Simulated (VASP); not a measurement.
# KScS2 (P2_1/m) in VASP: single point with PBEsol

Aim: the single point of KScS2 with PBEsol.

Everything below comes from runs of VASP 6.6.1. Logs are shortened: lines on timing, memory, paths and dates and some standing lists are left out, and cuts for length are marked.

### Step 1. The cell of the first run

The typed cell holds 8 atoms: a = 4.443 Å, b = 4.950 Å, c = 9.841 Å, α = 90.00°, β = 90.01°, γ = 90.00°.

### Step 2. Single point, PBEsol

Input file INCAR:

```
SYSTEM = KScS2
PREC = Accurate ; ENCUT = 520
EDIFF = 1E-6 ; ISMEAR = -1
SIGMA = 0.05 ; LREAL = .FALSE.
LASPH = .TRUE. ; NELM = 60
ALGO = Normal ; ISIF = 2
LWAVE = .FALSE. ; LCHARG = .TRUE.
GGA = PS ; LELF = .TRUE.
LVHAR = .TRUE. ; NBANDS = 42
```

Input file KPOINTS:

```
Automatic mesh
0
G
  4 2 4
  0 0 0
```

Input file POSCAR:

```
KScS2
1.0
    4.4426255277      0.0068315958      0.0010127295
   -0.0076218094      4.9497254831      0.0060422479
   -0.0032518463     -0.0120383291      9.8405488768
K S Sc
2 4 2
Direct
   -0.2567228271      0.1349093018     -0.1453383352
    0.2430292077      0.6349088497      0.1503879848
    0.2431309813      0.1349088038      0.5347195765
    0.7429664728      0.1349071417      0.1746216318
   -0.2568250811      0.6349064680      0.4703331649
    0.2433401551      0.6349087604     -0.1695687535
    0.7430609882      0.1349074078      0.4076405649
    0.2432453238      0.6349088950      0.5974129024
```

Potentials or basis: VASP PAW PBE potentials, release 64 (K_sv, S, Sc_sv).

Command:

```sh
$ cat potpaw_PBE.64/K_sv/POTCAR potpaw_PBE.64/S/POTCAR potpaw_PBE.64/Sc_sv/POTCAR > POTCAR
$ mpirun -np 1 vasp_std > vasp.out
```

OUTCAR:

```text
SYSTEM = KScS2
   PREC = Accurate
   ENCUT = 520
   EDIFF = 1E-6
   ISMEAR = -1
   LREAL = .FALSE.
   LASPH = .TRUE.
   NELM = 60
   ISIF = 2
   GGA = PS

 ion  position               nearest neighbor table
   1  0.743  0.135  0.855-   4 3.15
   2  0.243  0.635  0.150-   6 3.15
   3  0.243  0.135  0.535-   7 2.55   7 2.55   8 2.55   8 2.55
   4  0.743  0.135  0.175-   7 2.29   1 3.15
   5  0.743  0.635  0.470-   8 2.55   8 2.55   7 2.55   7 2.55
   6  0.243  0.635  0.830-   8 2.29   2 3.15
   7  0.743  0.135  0.408-   4 2.29   3 2.55   3 2.55   5 2.55   5 2.55
   8  0.243  0.635  0.597-   6 2.29   5 2.55   5 2.55   3 2.55   3 2.55

  LATTYP: Found a simple monoclinic cell.
 ALAT       =     4.4426308957
 B/A-ratio  =     1.1141450090
 C/A-ratio  =     2.2150291142
 COS(beta)  =    -0.0001043773

  Lattice vectors:

 A1 = (   4.4426255277,   0.0068315958,   0.0010127295)
 A2 = (  -0.0076218094,   4.9497254831,   0.0060422479)
 A3 = (  -0.0032518463,  -0.0120383291,   9.8405488768)

Analysis of symmetry for initial positions (statically):
=====================================================================
 Subroutine PRICEL returns:
 Original cell was already a primitive cell.

 Routine SETGRP: Setting up the symmetry group for a
 simple monoclinic supercell.

 Subroutine GETGRP returns: Found  4 space group operations
 (whereof  1 operations were pure point group operations)
 out of a pool of  4 trial point group operations.

The static configuration has the point symmetry C_1 .
 The point group associated with its full space group is C_2h.

Analysis of symmetry for dynamics (positions and initial velocities):
=====================================================================
 Subroutine PRICEL returns:
 Original cell was already a primitive cell.

 Routine SETGRP: Setting up the symmetry group for a
 simple monoclinic supercell.

 Subroutine GETGRP returns: Found  4 space group operations
 (whereof  1 operations were pure point group operations)
 out of a pool of  4 trial point group operations.

The dynamic configuration has the point symmetry C_1 .
 The point group associated with its full space group is C_2h.

 Subroutine INISYM returns: Found  4 space group operations
 (whereof  1 operations are pure point group operations),
 and found     1 'primitive' translations

----------------------------------------------------------------------------------------

                                     Primitive cell

  volume of cell :     216.3923

  direct lattice vectors                    reciprocal lattice vectors
     4.442625528  0.006831596  0.001012729     0.225091570  0.000346515  0.000074806
    -0.007621809  4.949725483  0.006042248    -0.000310727  0.202030626  0.000247049
    -0.003251846 -0.012038329  9.840548877    -0.000022974 -0.000124086  0.101620188

  length of vectors
     4.442630896  4.949735039  9.840556778     0.225091850  0.202031016  0.101620267

  position of ions in fractional coordinates (direct lattice)
     0.743277173  0.134909302  0.854661665
     0.243029208  0.634908850  0.150387985
     0.243130981  0.134908804  0.534719577
     0.742966473  0.134907142  0.174621632
     0.743174919  0.634906468  0.470333165
     0.243340155  0.634908760  0.830431246
     0.743060988  0.134907408  0.407640565
     0.243245324  0.634908895  0.597412902

  ion indices of the primitive-cell ions
   primitive index   ion index
                 1           1
                 2           2
                 3           3
                 4           4
                 5           5
                 6           6
                 7           7
                 8           8

----------------------------------------------------------------------------------------

 KPOINTS: Automatic mesh

Automatic generation of k-mesh.
 Grid dimensions read from file:
 generate k-points for:    4    2    4

 Generating k-lattice:

  Cartesian coordinates                     Fractional coordinates (reciprocal lattice)
     0.056272893  0.000086629  0.000018702     0.250000000  0.000000000  0.000000000
    -0.000155363  0.101015313  0.000123525    -0.000000000  0.500000000  0.000000000
    -0.000005744 -0.000031021  0.025405047     0.000000000  0.000000000  0.250000000

  Length of vectors
     0.056272962  0.101015508  0.025405067

  Shift w.r.t. Gamma in fractional coordinates (k-lattice)
     0.000000000  0.000000000  0.000000000

 Subroutine IBZKPT returns following result:
 ===========================================

 Found     20 irreducible k-points:

 Following reciprocal coordinates:
            Coordinates               Weight
  0.000000  0.000000  0.000000      1.000000
  0.250000 -0.000000  0.000000      2.000000
  0.500000 -0.000000  0.000000      1.000000
  0.000000  0.500000  0.000000      1.000000
  0.250000  0.500000  0.000000      2.000000
  0.500000  0.500000  0.000000      1.000000
[... 12 lines left out ...]
  0.250000  0.500000  0.500000      2.000000
  0.500000  0.500000  0.500000      1.000000
   k-points           NKPTS =     20   k-points in BZ     NKDIM =     20   number of bands    NBANDS=     42
   number of dos      NEDOS =    301   number of ions     NIONS =      8
   total plane-waves  NPLWV = 115200
   dimension x,y,z NGX =    36 NGY =   40 NGZ =   80
   dimension x,y,z NGXF=    72 NGYF=   80 NGZF=  160
   ions per type =               2   4   2
   NGX,Y,Z   is equivalent  to a cutoff of  13.47, 13.43, 13.52 a.u.
   NGXF,Y,Z  is equivalent  to a cutoff of  26.94, 26.87, 27.03 a.u.
 SYSTEM =  KScS2
   PREC   = accura    normal or accurate (medium, high low for compatibility)
   ISTART =      0    job   : 0-new  1-cont  2-samecut
   ICHARG =      2    charge: 1-file 2-atom 10-const
   ISPIN  =      1    spin polarized calculation?
   LNONCOLLINEAR =      F non collinear calculations
   LSORBIT =      F    spin-orbit coupling
   LASPH  =      T    aspherical Exc in radial PAW
   ENCUT  =  520.0 eV  38.22 Ry    6.18 a.u.   8.26  9.20 18.30*2*pi/ulx,y,z
   NELM   =     60;   NELMIN=  2; NELMDL= -5     # of ELM steps
   EDIFF  = 0.1E-05   stopping-criterion for ELM
   LREAL  =      F    real-space projection
   EDIFFG = 0.1E-04   stopping-criterion for IOM
   NSW    =      0    number of steps for IOM
   IBRION =     -1    ionic relax: 0-MD 1-quasi-New 2-CG
   NFREE  =      0    steps in history (QN), initial steepest desc. (CG)
   ISIF   =      2    stress and relaxation
   ISYM   =      2    0-nonsym 1-usesym 2-fastsym
   POTIM  = 0.5000    time-step for ionic-motion
   TEBEG  =    0.0;   TEEND  =   0.0 temperature during run
   PSTRESS=    0.0 pullay stress
   NELECT =      64.0000    total number of electrons
   NUPDOWN=      -1.0000    fix difference up-down
   EMIN   =  10.00;   EMAX   =-10.00  energy-range for DOS
   EFERMI =   0.00;   METHOD = LEGACY
   ISMEAR =    -1;   SIGMA  =   0.05  broadening in eV -4-tet -1-fermi 0-gaus
   EFERMI_NEDOS =   21; number of points for ismear=-14 and -15
   IALGO  =     38    algorithm
   IMIX   =      4    mixing-type and parameters
     AMIX     =   0.40;   BMIX     =  1.00
     AMIX_MAG =   1.60;   BMIX_MAG =  1.00
  volume/ion in A,a.u.               =      27.05       182.54
  Fermi-wavevector in a.u.,A,eV,Ry     =   1.090739  2.061198 16.187011  1.189712
  Thomas-Fermi vector in A             =   2.226970
   LORBIT       =      0    0 simple, 1 ext, 2 COOP (PROOUT), +10 PAW based schemes
   GGA     = PS    functional components
   LHFCALC =     F    Hartree Fock is set to
   AEXX    =    0.0000 exact exchange contribution
   IVDW    =     0    specifies the selected vdW correction
   LEPSILON=     F    determine dielectric tensor
   LRPA    =     F    only Hartree local field effects (RPA)
 non-spin polarized calculation
  energy-cutoff  :      520.00
  volume of cell :      216.39
 maximum number of plane-waves:      5864
 NGX is ok and might be reduce to    36
   NGX = 17   NGY = 19   NGZ = 37

 number of electron      64.0000002 magnetization

 Free energy of the ion-electron system (eV)
  ---------------------------------------------------
  ext. energy  EPLUGINS =         0.00000000
  ---------------------------------------------------
  free energy    TOTEN  =       -46.18601156 eV

  energy without entropy =      -46.18601132  energy(sigma->0) =      -46.18601144

 E-fermi :   1.8457     XC(G=0):  -8.5079

 val. band max:        1.1579893988   @ k =   0.0000   0.0000   0.0000
 cond. band min:       2.5600159205   @ k =   0.0000   0.0000   0.0000
 fundamental gap:      1.4020265217
 Fermi energy:         1.8456797527

 k-point     1 :       0.0000    0.0000    0.0000
  band No.  band energies     occupation
      1     -47.3315      2.00000
      2     -47.3244      2.00000
      3     -27.5391      2.00000
      4     -27.5321      2.00000
      5     -26.1521      2.00000
      6     -26.1477      2.00000
[... 34 lines left out ...]
     41       5.3002      0.00000
     42       5.5284      0.00000

 k-point     2 :       0.2500   -0.0000    0.0000
  band No.  band energies     occupation
      1     -47.3303      2.00000
      2     -47.3252      2.00000
      3     -27.5365      2.00000
      4     -27.5315      2.00000
      5     -26.1572      2.00000
      6     -26.1406      2.00000
[... 34 lines left out ...]
     41       5.4138      0.00000
     42       5.6319      0.00000

 k-point     3 :       0.5000   -0.0000    0.0000
  band No.  band energies     occupation
      1     -47.3278      2.00000
      2     -47.3273      2.00000
      3     -27.5327      2.00000
      4     -27.5321      2.00000
      5     -26.1566      2.00000
      6     -26.1560      2.00000
[... 717 lines left out ...]
      4     -27.5329      2.00000
      5     -26.1657      2.00000
      6     -26.1656      2.00000
[... 34 lines left out ...]
     41       5.9229      0.00000
     42       5.9231      0.00000

 k-point    20 :       0.5000    0.5000    0.5000
  band No.  band energies     occupation
      1     -47.3276      2.00000
      2     -47.3271      2.00000
      3     -27.5319      2.00000
      4     -27.5313      2.00000
      5     -26.1795      2.00000
      6     -26.1793      2.00000
[... 34 lines left out ...]
     41       6.3929      0.00000
     42       6.3945      0.00000

------------------------ aborting loop because EDIFF is reached ----------------------------------------

  FORCE on cell =-STRESS in cart. coord.  units (eV):
  Direction    XX          YY          ZZ          XY          YZ          ZX
  --------------------------------------------------------------------------------------
  -------------------------------------------------------------------------------------
  Total        0.1299345      0.1508225      0.1796831     -0.0000315     -0.0000368     -0.0007603
  in kB        0.9620405      1.1166954      1.3303811     -0.0002330     -0.0002723     -0.0056293
  external PRESSURE =       1.1363723 kB  Pullay stress =       0.0000000 kB

 VOLUME and BASIS-vectors are now :
 -----------------------------------------------------------------------------
  energy-cutoff  :      520.00
  volume of cell :      216.39
      direct lattice vectors                 reciprocal lattice vectors
     4.442625528  0.006831596  0.001012729     0.225091570  0.000346515  0.000074806
    -0.007621809  4.949725483  0.006042248    -0.000310727  0.202030626  0.000247049
    -0.003251846 -0.012038329  9.840548877    -0.000022974 -0.000124086  0.101620188

 POSITION                                       TOTAL-FORCE (eV/Angst)
 -----------------------------------------------------------------------------------
      3.29829      0.66255      8.41191         0.000027      0.000005     -0.003857
      1.07436      3.14247      1.48398        -0.000027     -0.000005      0.003857
      1.07737      0.66299      5.26300        -0.000470     -0.000011      0.008342
      3.29913      0.67073      1.71994         0.000226      0.000038     -0.030633
      3.29528      3.14203      4.63293         0.000470      0.000011     -0.008342
      1.07353      3.13429      8.17598        -0.000226     -0.000038      0.030633
      3.29879      0.66792      4.01297         0.001088     -0.000014      0.013208
      1.07387      3.13709      5.88295        -0.001088      0.000014     -0.013208
 -----------------------------------------------------------------------------------
    total drift:                               -0.000805      0.029912     -0.080894

  FREE ENERGIE OF THE ION-ELECTRON SYSTEM (eV)
  ---------------------------------------------------
  free  energy   TOTEN  =       -46.1860115581 eV

  energy  without entropy=      -46.1860113196  energy(sigma->0) =      -46.18601144
```

Run time: 1.7 min. Hardware: 1 thread of Intel Xeon 6975P-C (Granite Rapids), shared host; peak memory 0.41 GiB.

What came out:

| Quantity | Value |
| --- | --- |
| Free energy | -46.1860 eV |
| Pressure | 0.1 GPa |
| Largest force | 0.031 eV/Å |
| Band gap on the k mesh | 1.40 eV |

Forces in eV/Å, atoms in the order of the input:
```
K    0.000  0.000 -0.004
K    0.000  0.000  0.004
S    0.000  0.000  0.008
S    0.000  0.000 -0.031
S    0.000  0.000 -0.008
S    0.000  0.000  0.031
Sc   0.001  0.000  0.013
Sc  -0.001  0.000 -0.013
```

Levels at points of the mesh, in eV from the valence-band top:
```csv
k point,band 29,band 30,band 31,band 32,band 33,band 34,band 35,band 36
"(0.00, 0.00, 0.00)",-0.60,-0.54,-0.24,0.00,1.40,3.08,3.23,3.34
"(0.50, 0.00, 0.00)",-0.94,-0.94,-0.71,-0.70,2.49,2.49,2.79,2.79
"(0.00, 0.50, 0.00)",-0.84,-0.84,-0.31,-0.31,2.87,2.87,3.05,3.05
"(0.50, 0.50, 0.00)",-1.02,-1.02,-0.35,-0.35,2.22,2.22,2.91,2.91
"(0.00, 0.00, 0.50)",-0.62,-0.51,-0.18,-0.08,1.40,3.10,3.14,3.23
"(0.50, 0.00, 0.50)",-0.85,-0.85,-0.70,-0.70,2.44,2.44,2.78,2.78
"(0.00, 0.50, 0.50)",-0.78,-0.78,-0.31,-0.31,2.98,2.98,3.06,3.06
"(0.50, 0.50, 0.50)",-0.99,-0.99,-0.46,-0.46,2.28,2.28,2.92,2.92
```

Caveat: the k points lie up to 0.63 Å⁻¹ apart; the PAW data sets were made with another functional, which shifts forces and pressure a little.
